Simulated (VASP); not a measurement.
# Bi4Te (Im-3m) in VASP: further runs

Bi4Te is run at these levels: PBE; tasks: single point.

Everything below comes from runs of VASP 6.6.1. Logs are shortened: lines on timing, memory, paths and dates and some standing lists are left out, and cuts for length are marked.

### Step 1. The cell of the first run

The structure is cubic, space group Im-3m (No. 229). Conventional cell: a = 6.841 Å, b = 6.841 Å, c = 6.841 Å, α = 90.00°, β = 90.00°, γ = 90.00°. Bi (site symmetry -3m) has 2 Te at 2.96 Å and 6 Bi at 3.42 Å within 3.9 Å. Within 3.9 Å of Te (site symmetry m-3m) lie 8 Bi at 2.96 Å.

The cell was generated, and may not be a known phase.

### Step 2. Single point, PBE

INCAR reads:

```
SYSTEM = Bi4Te
PREC = Accurate
ENCUT = 520
EDIFF = 1E-6
ISMEAR = 0
SIGMA = 0.1
LREAL = .FALSE.
LASPH = .TRUE.
NELM = 100
ALGO = Normal
ISIF = 2
LWAVE = .FALSE.
LCHARG = .FALSE.
GGA = PE
NBANDS = 41
```

KPOINTS reads:

```
Automatic mesh
0
G
  4 4 4
  0 0 0
```

POSCAR reads:

```
Bi4Te
1.0
   -3.4205009300      3.4205009300      3.4205009300
    3.4205009300     -3.4205009300      3.4205009300
    3.4205009300      3.4205009300     -3.4205009300
Bi Te
4 1
Direct
    0.0000000000      0.0000000000      0.5000000000
    0.5000000000      0.0000000000      0.0000000000
    0.0000000000      0.5000000000      0.0000000000
    0.5000000000      0.5000000000      0.5000000000
    0.0000000000      0.0000000000      0.0000000000
```

Potentials or basis: VASP PAW PBE potentials, release 64 (Bi_d, Te).

Run with:

```console
$ cat potpaw_PBE.64/Bi_d/POTCAR potpaw_PBE.64/Te/POTCAR > POTCAR
$ mpirun -np 1 vasp_std > vasp.out
```

OUTCAR:

```text
SYSTEM = Bi4Te
   PREC = Accurate
   ENCUT = 520
   EDIFF = 1E-6
   ISMEAR = 0
   LREAL = .FALSE.
   LASPH = .TRUE.
   NELM = 100
   ISIF = 2
   GGA = PE

 ion  position               nearest neighbor table
   1  0.000  0.000  0.500-   5 2.96   5 2.96   4 3.42   2 3.42   3 3.42   3 3.42   2 3.42   4 3.42

   2  0.500  0.000  0.000-   5 2.96   5 2.96   4 3.42   1 3.42   4 3.42   3 3.42   1 3.42   3 3.42

   3  0.000  0.500  0.000-   5 2.96   5 2.96   4 3.42   1 3.42   2 3.42   1 3.42   4 3.42   2 3.42

   4  0.500  0.500  0.500-   5 2.96   5 2.96   3 3.42   1 3.42   2 3.42   3 3.42   1 3.42   2 3.42

   5  0.000  0.000  0.000-   1 2.96   2 2.96   3 2.96   4 2.96   1 2.96   3 2.96   2 2.96   4 2.96

  LATTYP: Found a body centered cubic cell.
 ALAT       =     6.8410018600

  Lattice vectors:

 A1 = (  -3.4205009300,   3.4205009300,   3.4205009300)
 A2 = (   3.4205009300,  -3.4205009300,   3.4205009300)
 A3 = (   3.4205009300,   3.4205009300,  -3.4205009300)

Analysis of symmetry for initial positions (statically):
=====================================================================
 Subroutine PRICEL returns:
 Original cell was already a primitive cell.

 Routine SETGRP: Setting up the symmetry group for a
 body centered cubic supercell.

 Subroutine GETGRP returns: Found 48 space group operations
 (whereof 48 operations were pure point group operations)
 out of a pool of 48 trial point group operations.

The static configuration has the point symmetry O_h .

Analysis of symmetry for dynamics (positions and initial velocities):
=====================================================================
 Subroutine PRICEL returns:
 Original cell was already a primitive cell.

 Routine SETGRP: Setting up the symmetry group for a
 body centered cubic supercell.

 Subroutine GETGRP returns: Found 48 space group operations
 (whereof 48 operations were pure point group operations)
 out of a pool of 48 trial point group operations.

The dynamic configuration has the point symmetry O_h .

 Subroutine INISYM returns: Found 48 space group operations
 (whereof 48 operations are pure point group operations),
 and found     1 'primitive' translations

----------------------------------------------------------------------------------------

                                     Primitive cell

[... 78 lines left out ...]
   NELM   =    100;   NELMIN=  2; NELMDL= -5     # of ELM steps
   EDIFF  = 0.1E-05   stopping-criterion for ELM
   LREAL  =      F    real-space projection
   EDIFFG = 0.1E-04   stopping-criterion for IOM
   NSW    =      0    number of steps for IOM
   IBRION =     -1    ionic relax: 0-MD 1-quasi-New 2-CG
   NFREE  =      0    steps in history (QN), initial steepest desc. (CG)
   ISIF   =      2    stress and relaxation
   ISYM   =      2    0-nonsym 1-usesym 2-fastsym
   POTIM  = 0.5000    time-step for ionic-motion
   TEBEG  =    0.0;   TEEND  =   0.0 temperature during run
   PSTRESS=    0.0 pullay stress
   NELECT =      66.0000    total number of electrons
   NUPDOWN=      -1.0000    fix difference up-down
   EMIN   =  10.00;   EMAX   =-10.00  energy-range for DOS
   EFERMI =   0.00;   METHOD = LEGACY
   ISMEAR =     0;   SIGMA  =   0.10  broadening in eV -4-tet -1-fermi 0-gaus
   EFERMI_NEDOS =   21; number of points for ismear=-14 and -15
   IALGO  =     38    algorithm
   IMIX   =      4    mixing-type and parameters
     AMIX     =   0.40;   BMIX     =  1.00
     AMIX_MAG =   1.60;   BMIX_MAG =  1.00
  volume/ion in A,a.u.               =      32.02       216.05
  Fermi-wavevector in a.u.,A,eV,Ry     =   1.218465  2.302565 20.199988  1.484657
  Thomas-Fermi vector in A             =   2.353751
   LORBIT       =      0    0 simple, 1 ext, 2 COOP (PROOUT), +10 PAW based schemes
   GGA     = PE    functional components
   LHFCALC =     F    Hartree Fock is set to
   AEXX    =    0.0000 exact exchange contribution
   IVDW    =     0    specifies the selected vdW correction
   LEPSILON=     F    determine dielectric tensor
   LRPA    =     F    only Hartree local field effects (RPA)
 non-spin polarized calculation
 Gauss-broadening in eV      SIGMA  =   0.10
  energy-cutoff  :      520.00
  volume of cell :      160.08
 maximum number of plane-waves:      4388
 NGX is ok and might be reduce to    48

 number of electron      65.9999999 magnetization

 Free energy of the ion-electron system (eV)
  ---------------------------------------------------
  ext. energy  EPLUGINS =         0.00000000
  ---------------------------------------------------
  free energy    TOTEN  =       -16.59362571 eV

  energy without entropy =      -16.58284175  energy(sigma->0) =      -16.58823373

 E-fermi :   7.4348     XC(G=0):  -9.8090

 val. band max:        7.4198494209   @ k =   0.5000   0.5000   0.2500
 cond. band min:       7.6219552779   @ k =   0.5000   0.0000   0.0000
 fundamental gap:      0.2021058570
 Fermi energy:         7.4348417903

 k-point     1 :       0.0000    0.0000    0.0000
  band No.  band energies     occupation
      1     -15.7249      2.00000
      2     -15.6819      2.00000
      3     -15.6819      2.00000
      4     -15.5984      2.00000
      5     -15.5984      2.00000
      6     -15.5984      2.00000
[... 341 lines left out ...]
     40      11.1556      0.00000
     41      13.8926      0.00000

------------------------ aborting loop because EDIFF is reached ----------------------------------------

  FORCE on cell =-STRESS in cart. coord.  units (eV):
  Direction    XX          YY          ZZ          XY          YZ          ZX
  --------------------------------------------------------------------------------------
  -------------------------------------------------------------------------------------
  Total        9.8237116      9.8237116      9.8237116     -0.0000000      0.0000000     -0.0000000
  in kB       98.3234379     98.3234379     98.3234379     -0.0000000      0.0000000     -0.0000000
  external PRESSURE =      98.3234379 kB  Pullay stress =       0.0000000 kB

 VOLUME and BASIS-vectors are now :
 -----------------------------------------------------------------------------
  energy-cutoff  :      520.00
  volume of cell :      160.08
      direct lattice vectors                 reciprocal lattice vectors
    -3.420500930  3.420500930  3.420500930     0.000000000  0.146177420  0.146177420
     3.420500930 -3.420500930  3.420500930     0.146177420  0.000000000  0.146177420
     3.420500930  3.420500930 -3.420500930     0.146177420  0.146177420  0.000000000

 POSITION                                       TOTAL-FORCE (eV/Angst)
 -----------------------------------------------------------------------------------
      1.71025      1.71025     -1.71025        -0.000000      0.000000      0.000000
     -1.71025      1.71025      1.71025         0.000000      0.000000     -0.000000
      1.71025     -1.71025      1.71025        -0.000000     -0.000000      0.000000
      1.71025      1.71025      1.71025         0.000000     -0.000000      0.000000
      0.00000      0.00000      0.00000        -0.000000      0.000000     -0.000000
 -----------------------------------------------------------------------------------
    total drift:                                0.000000      0.000000     -0.000000

  FREE ENERGIE OF THE ION-ELECTRON SYSTEM (eV)
  ---------------------------------------------------
  free  energy   TOTEN  =       -16.5936257076 eV

  energy  without entropy=      -16.5828417533  energy(sigma->0) =      -16.58823373
```

Wall time 90 s (1 thread of Oxide Virtual Turin-like, shared host); peak memory 0.29 GiB.

What came out:

| Item | Value |
| --- | --- |
| Free energy | -16.5936 eV |
| Pressure | 9.8 GPa |
| Band gap on the k mesh | zero (bands 33 and 34 overlap by 1.64 eV) |

Caveat: the cell stands under pressure; spin-orbit coupling is left out, which moves the levels of the heavy elements.

### Step 3. Single point, PBE

This run uses another cell than the first one, of 37.54 Å³/atom.

Changes to INCAR since step 2:

```diff
@@ -3,3 +3,3 @@
 ENCUT = 520
-EDIFF = 1E-6
+EDIFF = 1E-7
 ISMEAR = 0
@@ -8,3 +8,3 @@
 LASPH = .TRUE.
-NELM = 100
+NELM = 60
 ALGO = Normal
```

KPOINTS is that of step 2.

Changes to POSCAR since step 2:

```diff
@@ -2,5 +2,5 @@
 1.0
-   -3.4205009300      3.4205009300      3.4205009300
-    3.4205009300     -3.4205009300      3.4205009300
-    3.4205009300      3.4205009300     -3.4205009300
+   -3.6067553653      3.6067553653      3.6067553653
+    3.6067553653     -3.6067553653      3.6067553653
+    3.6067553653      3.6067553653     -3.6067553653
 Bi Te
```

Potentials or basis: VASP PAW PBE potentials, release 64 (Bi_d, Te).

Run with:

```console
$ cat potpaw_PBE.64/Bi_d/POTCAR potpaw_PBE.64/Te/POTCAR > POTCAR
$ mpirun -np 1 vasp_std > vasp.out
```

Wall time 1.8 min (1 thread of Oxide Virtual Turin-like, shared host); peak memory 0.29 GiB.

The run converged. Its results:

```yaml
Free_energy: -17.3501 eV
Pressure: 0.2 GPa
Band_gap_on_the_k_mesh: zero (bands 33 and 34 overlap by 1.75 eV)
```

Levels at points of the mesh, in eV from the Fermi level:
```csv
k point,band 29,band 30,band 31,band 32,band 33,band 34,band 35,band 36,band 37,band 38
"(0.00, 0.00, 0.00)",-2.46,-2.46,-2.46,0.94,0.94,0.94,2.53,2.53,3.21,4.14
"(0.50, 0.00, 0.00)",-1.90,-1.84,-1.06,-0.99,-0.65,-0.28,0.13,0.24,2.11,2.67
"(0.50, 0.50, 0.50)",-1.82,-1.82,-1.69,-1.69,-1.69,-0.81,2.34,2.34,2.34,3.10
```

Caveat: spin-orbit coupling is left out, which moves the levels of the heavy elements.

### Step 4. Single point, PBE

This run uses another cell than the first one, of 37.90 Å³/atom.

INCAR reads:

```
SYSTEM = Bi4Te
ALGO = Fast
EDIFF = 1E-6
ENCUT = 520
GGA = PE
ISIF = 2
ISMEAR = 0
LASPH = .TRUE.
LCHARG = .TRUE.
LELF = .TRUE.
LREAL = .FALSE.
LVHAR = .TRUE.
LWAVE = .FALSE.
NBANDS = 41
NELM = 80
PREC = Accurate
SIGMA = 0.1
```

KPOINTS reads:

```
k-points
0
G
  8 8 8
  0 0 0
```

Changes to POSCAR since step 3:

```diff
@@ -2,5 +2,5 @@
 1.0
-   -3.6067553653      3.6067553653      3.6067553653
-    3.6067553653     -3.6067553653      3.6067553653
-    3.6067553653      3.6067553653     -3.6067553653
+   -3.6182487560      3.6182487560      3.6182487560
+    3.6182487560     -3.6182487560      3.6182487560
+    3.6182487560      3.6182487560     -3.6182487560
 Bi Te
```

Potentials or basis: VASP PAW PBE potentials, release 64 (Bi_d, Te).

Run with:

```console
$ cat potpaw_PBE.64/Bi_d/POTCAR potpaw_PBE.64/Te/POTCAR > POTCAR
$ mpirun -np 1 vasp_std > vasp.out
```

OUTCAR:

```text
SYSTEM = Bi4Te
   EDIFF = 1E-6
   ENCUT = 520
   GGA = PE
   ISIF = 2
   ISMEAR = 0
   LASPH = .TRUE.
   LREAL = .FALSE.
   NELM = 80
   PREC = Accurate

 ion  position               nearest neighbor table
   1  0.000  0.000  0.500-   5 3.13   5 3.13   4 3.62   2 3.62   3 3.62   3 3.62   2 3.62   4 3.62

   2  0.500  0.000  0.000-   5 3.13   5 3.13   4 3.62   1 3.62   4 3.62   3 3.62   1 3.62   3 3.62

   3  0.000  0.500  0.000-   5 3.13   5 3.13   4 3.62   1 3.62   2 3.62   1 3.62   4 3.62   2 3.62

   4  0.500  0.500  0.500-   5 3.13   5 3.13   3 3.62   1 3.62   2 3.62   3 3.62   1 3.62   2 3.62

   5  0.000  0.000  0.000-   1 3.13   2 3.13   3 3.13   4 3.13   1 3.13   3 3.13   2 3.13   4 3.13

  LATTYP: Found a body centered cubic cell.
 ALAT       =     7.2364975120

  Lattice vectors:

 A1 = (  -3.6182487560,   3.6182487560,   3.6182487560)
 A2 = (   3.6182487560,  -3.6182487560,   3.6182487560)
 A3 = (   3.6182487560,   3.6182487560,  -3.6182487560)

Analysis of symmetry for initial positions (statically):
=====================================================================
 Subroutine PRICEL returns:
 Original cell was already a primitive cell.

 Routine SETGRP: Setting up the symmetry group for a
 body centered cubic supercell.

 Subroutine GETGRP returns: Found 48 space group operations
 (whereof 48 operations were pure point group operations)
 out of a pool of 48 trial point group operations.

The static configuration has the point symmetry O_h .

Analysis of symmetry for dynamics (positions and initial velocities):
=====================================================================
 Subroutine PRICEL returns:
 Original cell was already a primitive cell.

 Routine SETGRP: Setting up the symmetry group for a
 body centered cubic supercell.

 Subroutine GETGRP returns: Found 48 space group operations
 (whereof 48 operations were pure point group operations)
[... 127 lines left out ...]
     AMIX     =   0.40;   BMIX     =  1.00
     AMIX_MAG =   1.60;   BMIX_MAG =  1.00
  volume/ion in A,a.u.               =      37.90       255.73
  Fermi-wavevector in a.u.,A,eV,Ry     =   1.151872  2.176723 18.052348  1.326810
  Thomas-Fermi vector in A             =   2.288527
   LORBIT       =      0    0 simple, 1 ext, 2 COOP (PROOUT), +10 PAW based schemes
   GGA     = PE    functional components
   LHFCALC =     F    Hartree Fock is set to
   AEXX    =    0.0000 exact exchange contribution
   IVDW    =     0    specifies the selected vdW correction
   LEPSILON=     F    determine dielectric tensor
   LRPA    =     F    only Hartree local field effects (RPA)
 non-spin polarized calculation
 RMM-DIIS sequential band-by-band and
 Gauss-broadening in eV      SIGMA  =   0.10
  energy-cutoff  :      520.00
  volume of cell :      189.48
 maximum number of plane-waves:      5162
   NGX = 23   NGY = 23   NGZ = 23

 number of electron      66.0000023 magnetization

 Free energy of the ion-electron system (eV)
  ---------------------------------------------------
  ext. energy  EPLUGINS =         0.00000000
  ---------------------------------------------------
  free energy    TOTEN  =       -17.15960634 eV

  energy without entropy =      -17.14179766  energy(sigma->0) =      -17.15070200

 E-fermi :   5.5050     XC(G=0):  -9.0440

 val. band max:        5.4912068919   @ k =   0.3750   0.1250   0.1250
 cond. band min:       5.5200146173   @ k =   0.2500   0.2500   0.1250
 fundamental gap:      0.0288077254
 Fermi energy:         5.5050318783

 k-point     1 :       0.0000    0.0000    0.0000
  band No.  band energies     occupation
      1     -17.4509      2.00000
      2     -17.4241      2.00000
      3     -17.4241      2.00000
      4     -17.3867      2.00000
      5     -17.3867      2.00000
      6     -17.3867      2.00000
[... 1045 lines left out ...]
     40       8.6590      0.00000
     41       9.9493      0.00000

 [... further k-points ...]

------------------------ aborting loop because EDIFF is reached ----------------------------------------

  FORCE on cell =-STRESS in cart. coord.  units (eV):
  Direction    XX          YY          ZZ          XY          YZ          ZX
  --------------------------------------------------------------------------------------
  -------------------------------------------------------------------------------------
  Total       -0.0746031     -0.0746031     -0.0746031      0.0000000      0.0000000     -0.0000000
  in kB       -0.6308298     -0.6308298     -0.6308298      0.0000000      0.0000000     -0.0000000
  external PRESSURE =      -0.6308298 kB  Pullay stress =       0.0000000 kB

 VOLUME and BASIS-vectors are now :
 -----------------------------------------------------------------------------
  energy-cutoff  :      520.00
  volume of cell :      189.48
      direct lattice vectors                 reciprocal lattice vectors
    -3.618248756  3.618248756  3.618248756     0.000000000  0.138188398  0.138188398
     3.618248756 -3.618248756  3.618248756     0.138188398  0.000000000  0.138188398
     3.618248756  3.618248756 -3.618248756     0.138188398  0.138188398  0.000000000

 POSITION                                       TOTAL-FORCE (eV/Angst)
 -----------------------------------------------------------------------------------
      1.80912      1.80912     -1.80912        -0.000000     -0.000000     -0.000000
     -1.80912      1.80912      1.80912         0.000000     -0.000000      0.000000
      1.80912     -1.80912      1.80912        -0.000000      0.000000     -0.000000
      1.80912      1.80912      1.80912        -0.000000      0.000000     -0.000000
      0.00000      0.00000      0.00000         0.000000     -0.000000      0.000000
 -----------------------------------------------------------------------------------
    total drift:                                0.000000      0.000000     -0.000000

  FREE ENERGIE OF THE ION-ELECTRON SYSTEM (eV)
  ---------------------------------------------------
  free  energy   TOTEN  =       -17.1596063414 eV

  energy  without entropy=      -17.1417976601  energy(sigma->0) =      -17.15070200
```

Wall time 5.9 min (1 thread of Oxide Virtual Turin-like, shared host); peak memory 0.38 GiB.

Results:

```yaml
Free_energy: -17.1596 eV
Pressure: -0.1 GPa
Band_gap_on_the_k_mesh: zero (bands 33 and 34 overlap by 1.89 eV)
```

Levels at points of the mesh, in eV from the Fermi level:
```tsv
k point	band 30	band 31	band 32	band 33	band 34	band 35	band 36	band 37
(0.00, 0.00, 0.00)	-2.43	-2.43	0.91	0.91	0.91	2.54	2.54	3.13
(0.50, 0.00, 0.00)	-1.88	-1.05	-0.99	-0.67	-0.32	0.12	0.23	2.08
(0.50, 0.50, 0.50)	-1.82	-1.77	-1.77	-1.77	-0.86	2.29	2.29	2.29
```

Caveat: spin-orbit coupling is left out, which moves the levels of the heavy elements.

### Step 5. Summary

| cell | k mesh | gap on the mesh (eV) | pressure (GPa) |
| --- | --- | --- | --- |
| a = 5.924 Å, angles 109.5°, 5 atoms | 4 × 4 × 4 | none | 9.8 |
| a = 6.247 Å, angles 109.5°, 5 atoms | 4 × 4 × 4 | none | 0.2 |
| a = 6.267 Å, angles 109.5°, 5 atoms | 8 × 8 × 8 | none | -0.1 |

Alike in all rows: task single point; level PBE; potentials or basis VASP PAW PBE potentials, release 64 (Bi_d, Te); no spin polarisation; cutoff (eV) 520; smearing gaussian 0.1 eV.

Caveats: spin-orbit coupling is left out, which moves the levels of the heavy elements; the cell stands under pressure (at least some runs).

Total energies depend on the potentials used, so only differences within one code and one set of settings carry meaning.

The gap in the log of VASP goes by the Fermi energy; the results here count the filled bands.